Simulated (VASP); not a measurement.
Wanted: the native input for a VASP 6.6.1 run.

* Task: single point
* Functional: PBE
* Potentials or basis: VASP PAW PBE potentials, release 64 (Ga_d, Cu, C, N)
* Cutoff: 520 eV
* k mesh: 4 × 4 × 4
* Occupations: gaussian, width 0.02 eV
* Spin: no spin polarisation
* Dipole correction: no
* Further INCAR settings: ALGO = Normal; EDIFF = 1e-07; NBANDS = 41

The structure of GaCuC4N4 lies in POSCAR:

```
GaCuC4N4
1.0
    5.8639048410      0.0000000000      0.0000000000
    0.0000000000      5.8639048410      0.0000000000
    0.0000000000      0.0000000000      5.8639048410
Ga Cu C N
1 1 4 4
Direct
    0.0000000000      0.0000000000      0.0000000000
    0.5000000000      0.5000000000      0.5000000000
    0.1936930973      0.1936930973      0.1936930973
    0.1936930973      0.8063069027      0.8063069027
    0.8063069027      0.1936930973      0.8063069027
    0.8063069027      0.8063069027      0.1936930973
    0.3081807256      0.3081807256      0.3081807256
    0.3081807256      0.6918192744      0.6918192744
    0.6918192744      0.3081807256      0.6918192744
    0.6918192744      0.6918192744      0.3081807256
```

These files were run (other wordings do the same):

INCAR

```
PREC = Accurate ; ENCUT = 520
EDIFF = 1E-7 ; ISMEAR = 0
SIGMA = 0.02 ; LREAL = F
LASPH = T ; NELM = 60
ALGO = Normal ; ISIF = 2
LWAVE = F ; LCHARG = F
GGA = PE ; NBANDS = 41
```

KPOINTS

```
Automatic mesh
0
Gamma
  4 4 4
```

Potentials or basis: VASP PAW PBE potentials, release 64 (Ga_d, Cu, C, N).

Launch:

```console
$ cat potpaw_PBE.64/Ga_d/POTCAR potpaw_PBE.64/Cu/POTCAR potpaw_PBE.64/C/POTCAR potpaw_PBE.64/N/POTCAR > POTCAR
$ mpirun -np 1 vasp_std > vasp.out
```

Results of the run:

```json
{
 "Pressure": "0.4 GPa",
 "Largest force": "0.427 eV/Å",
 "Band gap on the k mesh": "3.17 eV (least direct gap 3.24 eV)"
}
```

Wall time 3.7 min on 1 thread of Oxide Virtual Turin-like Processor, with other jobs on the host, peak memory 0.33 GiB.
